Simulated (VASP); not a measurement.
The system is ScGa.

```
Ga Sc
1.0
     0.00000    2.69928    2.69928
     2.69928    0.00000    2.69928
     2.69928    2.69928    0.00000
Ga Sc
1 1
Direct
  0.50000 0.50000 0.50000
  0.00000 0.00000 0.00000
```

```yaml
Program: VASP 6.6.1
Task: relaxation of cell and atoms
Functional: r2SCAN
Potentials_or_basis: VASP PAW PBE potentials, release 64 (Ga_d, Sc_sv)
Cutoff: 550 eV
k_mesh: 6 × 6 × 6
Occupations: tetrahedron
Spin: no spin polarisation
```

At the start: pressure 6.9 GPa; volume 19.67 Å³/atom.

Question: How do energy, volume and symmetry change on relaxing?

Answer: Over 4 steps the energy falls by 37.9 meV/atom and the volume is 21.48 Å³/atom (+9.2 %); space group Fm-3m (No. 225, to 0.1 Å) before and after.

The path:
```
step  energy change (eV)  largest force (eV/Å)  pressure (GPa)  volume (Å³)
   1              0.0000                0.0000            6.91        39.33
   2             -0.0677                0.0000           -2.03        44.37
   3             -0.0758                0.0000           -0.12        43.03
   4             -0.0758                0.0000            0.00        42.96
```

Final structure:
```
CELL_PARAMETERS angstrom
0.00000 2.77970 2.77970
2.77970 0.00000 2.77970
2.77970 2.77970 0.00000
ATOMIC_POSITIONS crystal
Ga 0.50000 0.50000 0.50000
Sc 0.00000 0.00000 0.00000
```

Caveat: the PAW data sets were made with another functional, which shifts forces and pressure a little; tetrahedron occupations give inexact forces and stress in metals.

The r2SCAN cell relaxation behind this (2 atoms in its input) took 6.3 min on one MPI rank of Intel Xeon (Emerald Rapids). Command: `mpirun -np 1 vasp_std > vasp.out`. The host was shared, so the time is rough.
